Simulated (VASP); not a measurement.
A run of VASP 6.6.1:

Contents of INCAR:

```
SYSTEM = GeMo
PREC     = Accurate       ! precision mode
ENCUT    = 500            ! plane-wave cutoff, eV
EDIFF    = 1E-7           ! SCF threshold, eV
ISMEAR   = -1             ! smearing method
SIGMA    = 0.15           ! smearing width, eV
LREAL    = .FALSE.        ! projectors in reciprocal space
LASPH    = .TRUE.         ! aspherical terms in the spheres
NELM     = 120            ! most SCF steps
ALGO     = Normal         ! electronic algorithm
ISIF     = 3              ! what is computed and relaxed
LWAVE    = .FALSE.        ! write WAVECAR
LCHARG   = .FALSE.        ! write CHGCAR
GGA      = PE             ! functional
IBRION   = 2              ! ionic algorithm
NSW      = 80             ! ionic steps
EDIFFG   = -0.001         ! ionic threshold
GGA_COMPAT= .FALSE.      
NELMIN   = 4
```

KPOINTS

```
regular mesh
0
G
  18 18 16
  0 0 0
```

File POSCAR:

```
GeMo
1.0
    3.2063156255      0.0000000000      0.0000000000
   -1.6031578127      2.7767507842      0.0000000000
    0.0000000000      0.0000000000      3.6061746810
Ge Mo
1 1
Direct
    0.6666666667      0.3333333333      0.5000000000
    0.0000000000      0.0000000000      0.0000000000
```

Potentials or basis: VASP PAW PBE potentials, release 64 (Ge_d, Mo_sv).

Command:

```bash
$ cat potpaw_PBE.64/Ge_d/POTCAR potpaw_PBE.64/Mo_sv/POTCAR > POTCAR
$ mpirun -np 1 vasp_std > vasp.out
```

Hardware: 1 thread of Oxide Virtual Turin-like Processor, with other jobs on the host.

**Question.** How long does it take, and how much memory?

**Answer.** Wall time 14 min on 1 thread of Oxide Virtual Turin-like Processor, with other jobs on the host, peak memory 0.27 GiB. Counts: scf iterations 79, k points 333, ion steps 14.
